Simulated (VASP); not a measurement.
# BAs in VASP: single point with PBE+D3(BJ)

Aim: the single point of BAs with PBE+D3(BJ).

Everything below comes from runs of VASP 6.6.1. Logs are shortened: lines on timing, memory, paths and dates and some standing lists are left out, and cuts for length are marked.

### Step 1. The cell of the first run

The cell holds a slab with vacuum, 4 atoms: a = 3.375 Å, b = 3.375 Å, c = 17.500 Å, α = 90.00°, β = 90.00°, γ = 120.00°.

### Step 2. Single point, PBE+D3(BJ) (layers slid over each other)

File INCAR:

```
SYSTEM = BAs
PREC     = Accurate       ! precision mode
ENCUT    = 420            ! plane-wave cutoff, eV
EDIFF    = 1E-6           ! SCF threshold, eV
ISMEAR   = 0              ! smearing method
SIGMA    = 0.05           ! smearing width, eV
LREAL    = .FALSE.        ! projectors in reciprocal space
LASPH    = .TRUE.         ! aspherical terms in the spheres
NELM     = 120            ! most SCF steps
ALGO     = Normal         ! electronic algorithm
ISIF     = 2              ! what is computed and relaxed
LWAVE    = .FALSE.        ! write WAVECAR
LCHARG   = .TRUE.         ! write CHGCAR
LDIPOL   = .TRUE.       
IDIPOL   = 3            
DIPOL    = 0.5 0.5 0.359
GGA      = PE             ! functional
IVDW     = 12             ! dispersion correction
LELF     = .TRUE.         ! ELF
LVHAR    = .TRUE.       
LVACPOTAV= .TRUE.       
NBANDS   = 16             ! bands
GGA_COMPAT= .FALSE.      
NELMDL   = -8
```

File KPOINTS:

```
regular mesh
0
G
  9 9 1
  0 0 0
```

File POSCAR:

```
BAs
1.0
    3.3752582386      0.0000000000      0.0000000000
   -1.6876291193      2.9230593790      0.0000000000
    0.0000000000      0.0000000000     17.5000000000
B As
2 2
Direct
    0.3333333333      0.6666666667      0.2571428571
    0.3333333333      1.1666666667      0.4617142857
    0.6666666667      0.3333333333      0.2571428571
    0.6666666667      0.8333333333      0.4617142857
```

Potentials or basis: VASP PAW PBE potentials, release 64 (B, As).

Launch:

```
$ cat potpaw_PBE.64/B/POTCAR potpaw_PBE.64/As/POTCAR > POTCAR
$ mpirun -np 1 vasp_std > vasp.out
```

OUTCAR:

```text
SYSTEM = BAs
   PREC = Accurate
   ENCUT = 420
   EDIFF = 1E-6
   ISMEAR = 0
   LREAL = .FALSE.
   LASPH = .TRUE.
   NELM = 120
   ISIF = 2
   GGA = PE
   IVDW = 12
   NELMDL = -8
 IVDW          = 12

 ion  position               nearest neighbor table
   1  0.333  0.667  0.257-   3 1.95   3 1.95   3 1.95
   2  0.333  0.167  0.462-   4 1.95   4 1.95   4 1.95
   3  0.667  0.333  0.257-   1 1.95   1 1.95   1 1.95
   4  0.667  0.833  0.462-   2 1.95   2 1.95   2 1.95

  LATTYP: Found a hexagonal cell.
 ALAT       =     3.3752582386
 C/A-ratio  =     5.1847884704

  Lattice vectors:

 A1 = (   3.3752582386,   0.0000000000,   0.0000000000)
 A2 = (  -1.6876291193,   2.9230593790,   0.0000000000)
 A3 = (   0.0000000000,   0.0000000000,  17.5000000000)

Analysis of symmetry for initial positions (statically):
=====================================================================
 Subroutine PRICEL returns:
 Original cell was already a primitive cell.

 Routine SETGRP: Setting up the symmetry group for a
 hexagonal supercell.

 Subroutine GETGRP returns: Found  4 space group operations
 (whereof  2 operations were pure point group operations)
 out of a pool of 24 trial point group operations.

The static configuration has the point symmetry C_1h.
 The point group associated with its full space group is C_2v.

Analysis of symmetry for dynamics (positions and initial velocities):
=====================================================================
 Subroutine PRICEL returns:
 Original cell was already a primitive cell.

 Routine SETGRP: Setting up the symmetry group for a
 hexagonal supercell.

 Subroutine GETGRP returns: Found  4 space group operations
 (whereof  2 operations were pure point group operations)
 out of a pool of 24 trial point group operations.

The dynamic configuration has the point symmetry C_1h.
 The point group associated with its full space group is C_2v.

 Subroutine INISYM returns: Found  4 space group operations
 (whereof  2 operations are pure point group operations),
 and found     1 'primitive' translations

----------------------------------------------------------------------------------------

                                     Primitive cell

  volume of cell :     172.6564

  direct lattice vectors                    reciprocal lattice vectors
     3.375258239  0.000000000  0.000000000     0.296273627  0.171053658  0.000000000
    -1.687629119  2.923059379  0.000000000     0.000000000  0.342107316  0.000000000
     0.000000000  0.000000000 17.500000000     0.000000000  0.000000000  0.057142857

  length of vectors
     3.375258239  3.375258239 17.500000000     0.342107316  0.342107316  0.057142857

  position of ions in fractional coordinates (direct lattice)
     0.333333333  0.666666667  0.257142857
     0.333333333  0.166666667  0.461714286
     0.666666667  0.333333333  0.257142857
     0.666666667  0.833333333  0.461714286

  ion indices of the primitive-cell ions
   primitive index   ion index
                 1           1
                 2           2
                 3           3
                 4           4

----------------------------------------------------------------------------------------

 KPOINTS: regular mesh

Automatic generation of k-mesh.
 Grid dimensions read from file:
 generate k-points for:    9    9    1

 Generating k-lattice:

  Cartesian coordinates                     Fractional coordinates (reciprocal lattice)
     0.032919292  0.019005962  0.000000000     0.111111111  0.000000000  0.000000000
     0.000000000  0.038011924  0.000000000     0.000000000  0.111111111  0.000000000
     0.000000000  0.000000000  0.057142857     0.000000000  0.000000000  1.000000000

  Length of vectors
     0.038011924  0.038011924  0.057142857

  Shift w.r.t. Gamma in fractional coordinates (k-lattice)
     0.000000000  0.000000000  0.000000000

 Subroutine IBZKPT returns following result:
 ===========================================

 Found     25 irreducible k-points:

 Following reciprocal coordinates:
            Coordinates               Weight
  0.000000  0.000000  0.000000      1.000000
  0.111111 -0.000000  0.000000      2.000000
  0.000000  0.111111  0.000000      4.000000
  0.222222 -0.000000  0.000000      2.000000
  0.000000  0.222222  0.000000      4.000000
  0.333333  0.000000  0.000000      2.000000
[... 16 lines left out ...]
 -0.222222 -0.444444  0.000000      4.000000
  0.444444  0.333333  0.000000      4.000000
   k-points           NKPTS =     25   k-points in BZ     NKDIM =     25   number of bands    NBANDS=     16
   number of dos      NEDOS =    301   number of ions     NIONS =      4
   total plane-waves  NPLWV =  69120
   dimension x,y,z NGX =    24 NGY =   24 NGZ =  120
   dimension x,y,z NGXF=    48 NGYF=   48 NGZF=  240
   ions per type =               2   2
   NGX,Y,Z   is equivalent  to a cutoff of  11.82, 11.82, 11.40 a.u.
   NGXF,Y,Z  is equivalent  to a cutoff of  23.64, 23.64, 22.80 a.u.
 SYSTEM =  BAs
   PREC   = accura    normal or accurate (medium, high low for compatibility)
   ISTART =      0    job   : 0-new  1-cont  2-samecut
   ICHARG =      2    charge: 1-file 2-atom 10-const
   ISPIN  =      1    spin polarized calculation?
   LNONCOLLINEAR =      F non collinear calculations
   LSORBIT =      F    spin-orbit coupling
   LASPH  =      T    aspherical Exc in radial PAW
   ENCUT  =  420.0 eV  30.87 Ry    5.56 a.u.   5.64  5.64 29.24*2*pi/ulx,y,z
   NELM   =    120;   NELMIN=  2; NELMDL= -8     # of ELM steps
   EDIFF  = 0.1E-05   stopping-criterion for ELM
   LREAL  =      F    real-space projection
   EDIFFG = 0.1E-04   stopping-criterion for IOM
   NSW    =      0    number of steps for IOM
   IBRION =     -1    ionic relax: 0-MD 1-quasi-New 2-CG
   NFREE  =      0    steps in history (QN), initial steepest desc. (CG)
   ISIF   =      2    stress and relaxation
   ISYM   =      2    0-nonsym 1-usesym 2-fastsym
   POTIM  = 0.5000    time-step for ionic-motion
   TEBEG  =    0.0;   TEEND  =   0.0 temperature during run
   PSTRESS=    0.0 pullay stress
   NELECT =      16.0000    total number of electrons
   NUPDOWN=      -1.0000    fix difference up-down
   EMIN   =  10.00;   EMAX   =-10.00  energy-range for DOS
   EFERMI =   0.00;   METHOD = LEGACY
   ISMEAR =     0;   SIGMA  =   0.05  broadening in eV -4-tet -1-fermi 0-gaus
   EFERMI_NEDOS =   21; number of points for ismear=-14 and -15
   IALGO  =     38    algorithm
   IMIX   =      4    mixing-type and parameters
     AMIX     =   0.40;   BMIX     =  1.00
     AMIX_MAG =   1.60;   BMIX_MAG =  1.00
  volume/ion in A,a.u.               =      43.16       291.29
  Fermi-wavevector in a.u.,A,eV,Ry     =   0.740833  1.399972  7.467343  0.548834
  Thomas-Fermi vector in A             =   1.835330
   LORBIT       =      0    0 simple, 1 ext, 2 COOP (PROOUT), +10 PAW based schemes
   GGA     = PE    functional components
   LHFCALC =     F    Hartree Fock is set to
   AEXX    =    0.0000 exact exchange contribution
   IVDW    =    12    specifies the selected vdW correction
   LEPSILON=     F    determine dielectric tensor
   LRPA    =     F    only Hartree local field effects (RPA)
 non-spin polarized calculation
 Gauss-broadening in eV      SIGMA  =   0.05
  energy-cutoff  :      420.00
  volume of cell :      172.66
 maximum number of plane-waves:      3407
   NGX = 11   NGY = 11   NGZ = 59

 dipolmoment           0.000000      0.000000      0.000091 electrons x Angstroem

 number of electron      15.9999999 magnetization

 dipolmoment           0.000000      0.000000     -0.000001 electrons x Angstroem

 Free energy of the ion-electron system (eV)
  ---------------------------------------------------
  ext. energy  EPLUGINS =         0.00000000
  ---------------------------------------------------
  free energy    TOTEN  =       -21.22278043 eV

  energy without entropy =      -21.22278043  energy(sigma->0) =      -21.22278043

 E-fermi :  -1.3079     XC(G=0):  -4.3611

 val. band max:       -1.5833888816   @ k =   0.3333   0.3333   0.0000
 cond. band min:      -0.8718610120   @ k =   0.3333   0.3333   0.0000
 fundamental gap:      0.7115278696
 Fermi energy:        -1.3078610562

 k-point     1 :       0.0000    0.0000    0.0000
  band No.  band energies     occupation
      1     -15.5545      2.00000
      2     -15.2990      2.00000
      3      -6.2386      2.00000
      4      -4.7467      2.00000
      5      -3.1338      2.00000
      6      -3.1000      2.00000
[... 8 lines left out ...]
     15       3.3167      0.00000
     16       3.3787      0.00000

 k-point     2 :       0.1111   -0.0000    0.0000
  band No.  band energies     occupation
      1     -15.3817      2.00000
      2     -15.1283      2.00000
      3      -6.0423      2.00000
      4      -4.5590      2.00000
      5      -4.1746      2.00000
      6      -4.0915      2.00000
[... 8 lines left out ...]
     15       3.9394      0.00000
     16       4.0444      0.00000

 k-point     3 :       0.0000    0.1111    0.0000
  band No.  band energies     occupation
      1     -15.3811      2.00000
      2     -15.1288      2.00000
      3      -6.0407      2.00000
      4      -4.5638      2.00000
      5      -4.1855      2.00000
      6      -4.0798      2.00000
[... 8 lines left out ...]
     15       4.0002      0.00000
     16       4.0172      0.00000
[... 362 lines left out ...]
 k-point    23 :      -0.2222   -0.4444    0.0000
  band No.  band energies     occupation
      1     -12.8496      2.00000
      2     -12.7729      2.00000
      3      -9.4204      2.00000
      4      -9.3160      2.00000
      5      -7.0263      2.00000
      6      -6.8886      2.00000
[... 8 lines left out ...]
     15       6.1024      0.00000
     16       6.6090      0.00000

 k-point    24 :       0.4444    0.3333    0.0000
  band No.  band energies     occupation
      1     -12.8725      2.00000
      2     -12.7496      2.00000
      3      -9.3783      2.00000
      4      -9.3602      2.00000
      5      -7.0033      2.00000
      6      -6.9088      2.00000
[... 8 lines left out ...]
     15       5.9778      0.00000
     16       6.6007      0.00000

 [... further k-points ...]

------------------------ aborting loop because EDIFF is reached ----------------------------------------

 Edisp (eV)   -0.75698

 E8    (eV) :    -0.3115

  FORCE on cell =-STRESS in cart. coord.  units (eV):
  Direction    XX          YY          ZZ          XY          YZ          ZX
  --------------------------------------------------------------------------------------
  -------------------------------------------------------------------------------------
  Total       0.05183     0.19725     0.24868    -0.12594    -0.00000     0.00000
  in kB       0.48098     1.83044     2.30761    -1.16866    -0.00000     0.00000
  external pressure =        1.54 kB  Pullay stress =        0.00 kB

 VOLUME and BASIS-vectors are now :
 -----------------------------------------------------------------------------
  energy-cutoff  :      420.00
  volume of cell :      172.66
      direct lattice vectors                 reciprocal lattice vectors
     3.375258239  0.000000000  0.000000000     0.296273627  0.171053658  0.000000000
    -1.687629119  2.923059379  0.000000000     0.000000000  0.342107316  0.000000000
     0.000000000  0.000000000 17.500000000     0.000000000  0.000000000  0.057142857

 POSITION                                       TOTAL-FORCE (eV/Angst)
 -----------------------------------------------------------------------------------
     -0.00000      1.94871      4.50000         0.000268      0.000155     -0.032754
      0.84381      0.48718      8.08000         0.000268      0.000155      0.032754
      1.68763      0.97435      4.50000        -0.000268     -0.000155     -0.042648
      0.84381      2.43588      8.08000        -0.000268     -0.000155      0.042648
 -----------------------------------------------------------------------------------
    total drift:                                0.000005      0.000002     -0.000034

  FREE ENERGIE OF THE ION-ELECTRON SYSTEM (eV)
  ---------------------------------------------------
  free  energy   TOTEN  =       -21.9797611978 eV

  energy  without entropy=      -21.9797611978  energy(sigma->0) =      -21.97976120

 vacuum level on the upper side and lower side of the slab         3.385         3.385
```

It took 74 s on 1 thread of Intel Xeon 8481C, shared host; peak memory 0.26 GiB.

What came out:

```yaml
Free_energy: -21.9798 eV
Largest_force: 0.043 eV/Å
Band_gap_on_the_k_mesh: 0.71 eV
Dispersion_energy_per_atom: -0.189 eV
```

Forces on the atoms (eV/Å):
```
B    0.000  0.000 -0.033
B    0.000  0.000  0.033
As   0.000  0.000 -0.043
As   0.000  0.000  0.043
```

Levels at points of the mesh, in eV from the valence-band top:
```tsv
k point	band 5	band 6	band 7	band 8	band 9	band 10	band 11	band 12
(0.00, 0.00, 0.00)	-1.55	-1.52	-1.48	-1.45	3.74	3.77	3.97	4.49
```

Caveat: the cell differs from its parent crystal (layers slid over each other); semilocal functionals underestimate gaps, and a narrow one can read as zero.
